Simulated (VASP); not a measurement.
# HoO3 (P-6m2) in VASP: notebook, part 2 of 2

VASP 6.6.1. Earlier steps stand in the parts before.

### 3 Single point, PBE

This run uses another cell than the first one, of 14.75 Å³/atom.

Contents of INCAR:

```
SYSTEM = HoO3
PREC     = Accurate       ! precision mode
ENCUT    = 600            ! plane-wave cutoff, eV
EDIFF    = 1E-6           ! SCF threshold, eV
ISMEAR   = 0              ! smearing method
SIGMA    = 0.1            ! smearing width, eV
LREAL    = .False.        ! projectors in reciprocal space
LASPH    = .True.         ! aspherical terms in the spheres
NELM     = 200            ! most SCF steps
ALGO     = Normal         ! electronic algorithm
ISIF     = 2              ! what is computed and relaxed
LWAVE    = .False.        ! write WAVECAR
LCHARG   = .True.         ! write CHGCAR
GGA      = PE             ! functional
LELF     = .True.         ! ELF
LVHAR    = .True.       
NBANDS   = 22             ! bands
GGA_COMPAT= .False.      
LMAXMIX  = 6              ! l up to which the mixer works
```

Contents of KPOINTS:

```
Automatic mesh
0
Gamma
  6 6 2
  0 0 0
```

Contents of POSCAR:

```
HoO3
1.0
    3.9413359962     -0.0000000042      0.0000000000
   -1.9706679945      3.4132970997      0.0000000000
    0.0000000000      0.0000000000      4.3854065519
Ho O
1 3
Direct
    0.0000000000      0.0000000000      0.5000000000
    0.0000000000      0.0000000000      0.0000000000
    0.6666666667      0.3333333333      0.6687268787
    0.6666666667      0.3333333333      0.3312731213
```

Potentials or basis: VASP PAW PBE potentials, release 64 (Ho_3, O), 4f in core.

Run with:

```console
$ cat potpaw_PBE.64/Ho_3/POTCAR potpaw_PBE.64/O/POTCAR > POTCAR
$ mpirun -np 1 vasp_std > vasp.out
```

OUTCAR:

```text
SYSTEM = HoO3
   PREC = Accurate
   ENCUT = 600
   EDIFF = 1E-6
   ISMEAR = 0
   LREAL = .False.
   LASPH = .True.
   NELM = 200
   ISIF = 2
   GGA = PE

 ion  position               nearest neighbor table
   1  0.000  0.000  0.500-   2 2.19   2 2.19   4 2.39   3 2.39   3 2.39   4 2.39   3 2.39   4 2.39

   2  0.000  0.000  0.000-   1 2.19   1 2.19
   3  0.667  0.333  0.669-   4 1.48   1 2.39   1 2.39   1 2.39
   4  0.667  0.333  0.331-   3 1.48   1 2.39   1 2.39   1 2.39

  LATTYP: Found a hexagonal cell.
 ALAT       =     3.9413359962
 C/A-ratio  =     1.1126700581

  Lattice vectors:

 A1 = (   3.9413359962,  -0.0000000042,   0.0000000000)
 A2 = (  -1.9706679945,   3.4132970997,   0.0000000000)
 A3 = (   0.0000000000,   0.0000000000,   4.3854065519)

Analysis of symmetry for initial positions (statically):
=====================================================================
 Subroutine PRICEL returns:
 Original cell was already a primitive cell.

 Routine SETGRP: Setting up the symmetry group for a
 hexagonal supercell.

 Subroutine GETGRP returns: Found 12 space group operations
 (whereof 12 operations were pure point group operations)
 out of a pool of 24 trial point group operations.

The static configuration has the point symmetry D_3h.

Analysis of symmetry for dynamics (positions and initial velocities):
=====================================================================
 Subroutine PRICEL returns:
 Original cell was already a primitive cell.

 Routine SETGRP: Setting up the symmetry group for a
 hexagonal supercell.

 Subroutine GETGRP returns: Found 12 space group operations
 (whereof 12 operations were pure point group operations)
 out of a pool of 24 trial point group operations.

The dynamic configuration has the point symmetry D_3h.

 Subroutine INISYM returns: Found 12 space group operations
 (whereof 12 operations are pure point group operations),
 and found     1 'primitive' translations

[... 104 lines left out ...]
   IALGO  =     38    algorithm
   IMIX   =      4    mixing-type and parameters
     AMIX     =   0.40;   BMIX     =  1.00
     AMIX_MAG =   1.60;   BMIX_MAG =  1.00
  volume/ion in A,a.u.               =      14.75        99.53
  Fermi-wavevector in a.u.,A,eV,Ry     =   1.261596  2.384071 21.655363  1.591624
  Thomas-Fermi vector in A             =   2.395047
   LORBIT       =      0    0 simple, 1 ext, 2 COOP (PROOUT), +10 PAW based schemes
   GGA     = PE    functional components
   LHFCALC =     F    Hartree Fock is set to
   AEXX    =    0.0000 exact exchange contribution
   IVDW    =     0    specifies the selected vdW correction
   LEPSILON=     F    determine dielectric tensor
   LRPA    =     F    only Hartree local field effects (RPA)
 non-spin polarized calculation
 Gauss-broadening in eV      SIGMA  =   0.10
  energy-cutoff  :      600.00
  volume of cell :       59.00
 maximum number of plane-waves:      1986
 NGX is ok and might be reduce to    32
   NGX = 15   NGY = 15   NGZ = 17

 number of electron      26.9999998 magnetization

 Free energy of the ion-electron system (eV)
  ---------------------------------------------------
  ext. energy  EPLUGINS =         0.00000000
  ---------------------------------------------------
  free energy    TOTEN  =       -25.56322881 eV

  energy without entropy =      -25.54774554  energy(sigma->0) =      -25.55548718

 E-fermi :   1.0915     XC(G=0):  -9.5586

 val. band max:        1.0899158548   @ k =   0.1667   0.0000   0.5000
 cond. band min:       1.0982736816   @ k =   0.3333   0.3333   0.0000
 fundamental gap:      0.0083578268
 Fermi energy:         1.0914840505

 k-point     1 :       0.0000    0.0000    0.0000
  band No.  band energies     occupation
      1     -21.7109      2.00000
      2     -21.7109      2.00000
      3     -21.3225      2.00000
      4     -21.2092      2.00000
      5     -14.6860      2.00000
      6     -13.7511      2.00000
[... 339 lines left out ...]
     21      11.8378      0.00000
     22      13.0429      0.00000

------------------------ aborting loop because EDIFF is reached ----------------------------------------

  FORCE on cell =-STRESS in cart. coord.  units (eV):
  Direction    XX          YY          ZZ          XY          YZ          ZX
  --------------------------------------------------------------------------------------
  -------------------------------------------------------------------------------------
  Total        0.1074449      0.1074449      0.7321897     -0.0000000      0.0000000      0.0000000
  in kB        2.9178908      2.9178908     19.8841384     -0.0000000      0.0000000      0.0000000
  external PRESSURE =       8.5733067 kB  Pullay stress =       0.0000000 kB

 VOLUME and BASIS-vectors are now :
 -----------------------------------------------------------------------------
  energy-cutoff  :      600.00
  volume of cell :       59.00
      direct lattice vectors                 reciprocal lattice vectors
     3.941335996 -0.000000004  0.000000000     0.253721074  0.146485930  0.000000000
    -1.970667995  3.413297100  0.000000000     0.000000000  0.292971860  0.000000000
     0.000000000  0.000000000  4.385406552     0.000000000  0.000000000  0.228029030

 POSITION                                       TOTAL-FORCE (eV/Angst)
 -----------------------------------------------------------------------------------
      0.00000      0.00000      2.19270         0.000000      0.000000     -0.000000
      0.00000      0.00000      0.00000        -0.000000      0.000000     -0.000000
      1.97067      1.13777      2.93264        -0.000000     -0.000000      0.321850
      1.97067      1.13777      1.45277         0.000000     -0.000000     -0.321850
 -----------------------------------------------------------------------------------
    total drift:                                0.000000     -0.000000      0.000000

  FREE ENERGIE OF THE ION-ELECTRON SYSTEM (eV)
  ---------------------------------------------------
  free  energy   TOTEN  =       -25.5632288098 eV

  energy  without entropy=      -25.5477455443  energy(sigma->0) =      -25.55548718
```

stdout:

```text
POSCAR found type information on POSCAR HoO
 POSCAR found :  2 types and       4 ions
 scaLAPACK will be used
 LDA part: xc-table for (Slater+PW92), standard interpolation
 POSCAR, INCAR and KPOINTS ok, starting setup
 FFT: planning ... GRIDC
 FFT: planning ... GRID_SOFT
 FFT: planning ... GRID
 WAVECAR not read
 entering main loop
```

It took 15 s on 1 thread of Intel Xeon 6975P-C (Granite Rapids), shared host; peak memory 0.19 GiB.

Results:

| Property | Result |
| --- | --- |
| Free energy | -25.5632 eV |
| Pressure | 0.9 GPa |
| Largest force | 0.322 eV/Å |
| Band gap on the k mesh | zero (an odd number of electrons rules out a gap without spin polarisation) |

Forces in eV/Å, atoms in the order of the input:
```
Ho   0.000  0.000  0.000
O    0.000  0.000  0.000
O    0.000  0.000  0.322
O    0.000  0.000 -0.322
```

Stress tensor (GPa, compression positive):
```
0.29 0.00 0.00
0.00 0.29 0.00
0.00 0.00 1.99
```

Caveat: the k points lie up to 0.72 Å⁻¹ apart, too coarse for converged energies and pressures of a metal; spin-orbit coupling is left out, which moves the levels of the heavy elements; the 4f electrons are frozen in the core, so they carry no moment and show no levels; an odd number of electrons without spin polarisation forces a metal; a magnetic or distorted state may lie lower; the run has no spin polarisation.

### 4 Single point, PBE

This run uses another cell than the first one, of 14.83 Å³/atom.

Contents of INCAR:

```
PREC = Accurate
ENCUT = 600
EDIFF = 1E-6
ISMEAR = 0
SIGMA = 0.1
LREAL = F
LASPH = T
NELM = 200
ALGO = Normal
ISIF = 2
LWAVE = F
LCHARG = F
GGA = PE
NBANDS = 22
GGA_COMPAT = F
LMAXMIX = 6
```

Contents of KPOINTS:

```
regular mesh
0
Gamma
  6 6 4
```

Contents of POSCAR:

```
HoO3
1.0
    3.9690651818      0.0000000000      0.0000000000
   -1.9845325909      3.4373112767      0.0000000000
    0.0000000000      0.0000000000      4.3482462367
Ho O
1 3
Direct
    0.0000000000      0.0000000000      0.5000000000
    0.0000000000      0.0000000000      0.0000000000
    0.6666666667      0.3333333333      0.6703828046
    0.6666666667      0.3333333333      0.3296171954
```

Run with:

```console
$ cat potpaw_PBE.64/Ho_3/POTCAR potpaw_PBE.64/O/POTCAR > POTCAR
$ mpirun -np 1 vasp_std > vasp.out
```

Run time: 20 s. Hardware: 1 thread of Intel Xeon 6975P-C (Granite Rapids), shared host; peak memory 0.2 GiB.

Results (log left out):

* Free energy: -25.5978 eV
* Pressure: 0.8 GPa
* Largest force: 0.249 eV/Å
* Band gap on the k mesh: zero (an odd number of electrons rules out a gap without spin polarisation)

Forces on the atoms (eV/Å):
```
Ho   0.000  0.000  0.000
O    0.000  0.000  0.000
O    0.000  0.000  0.249
O    0.000  0.000 -0.249
```

Stress tensor (GPa, compression positive):
```
0.17 0.00 0.00
0.00 0.17 0.00
0.00 0.00 1.96
```

Levels at points of the mesh, in eV from the Fermi level:
| k point | band 11 | band 12 | band 13 | band 14 | band 15 | band 16 | band 17 | band 18 |
| --- | --- | --- | --- | --- | --- | --- | --- | --- |
| (0.00, 0.00, 0.00) | -1.28 | -0.47 | -0.47 | -0.32 | 2.70 | 4.98 | 6.36 | 6.36 |
| (0.50, 0.00, 0.00) | -1.41 | -0.58 | -0.46 | -0.05 | 3.52 | 4.93 | 5.82 | 6.25 |
| (0.00, 0.00, 0.50) | -2.14 | -2.14 | -0.11 | -0.11 | 3.07 | 3.44 | 6.98 | 6.98 |
| (0.50, 0.00, 0.50) | -2.68 | -2.24 | -0.42 | 0.32 | 3.64 | 3.77 | 6.28 | 7.08 |

Caveat: the k points lie up to 0.36 Å⁻¹ apart, too coarse for converged energies and pressures of a metal; spin-orbit coupling is left out, which moves the levels of the heavy elements; the 4f electrons are frozen in the core, so they carry no moment and show no levels; an odd number of electrons without spin polarisation forces a metal; a magnetic or distorted state may lie lower; the run has no spin polarisation. With open d or f shells a metallic result of PBE can be an artefact of self-interaction; +U or a hybrid may open a gap.

### 5 Summary

```tsv
cell	k mesh	gap on the mesh (eV)	pressure (GPa)	largest force (eV/Å)
a = 2.724, b = 2.724, c = 8.206 Å, angles 90.0, 90.0, 120.0°, 4 atoms, atomic positions A	6 × 6 × 2	none	1.9	3.51
a = 3.941, b = 3.941, c = 4.385 Å, angles 90.0, 90.0, 120.0°, 4 atoms, atomic positions B	6 × 6 × 2	none	0.9	0.32
a = 3.969, b = 3.969, c = 4.348 Å, angles 90.0, 90.0, 120.0°, 4 atoms, atomic positions B	6 × 6 × 4	none	0.8	0.25
```

Alike in all rows: task single point; level PBE; potentials or basis VASP PAW PBE potentials, release 64 (Ho_3, O), 4f in core; no spin polarisation; cutoff (eV) 600; smearing gaussian 0.1 eV.

Caveats: all runs use coarse meshes; spin-orbit coupling is left out, which moves the levels of the heavy elements; the 4f electrons are frozen in the core, so they carry no moment and show no levels; an odd number of electrons without spin polarisation forces a metal; a magnetic or distorted state may lie lower; the run has no spin polarisation.

Total energies depend on the potentials used, so only differences within one code and one set of settings carry meaning.
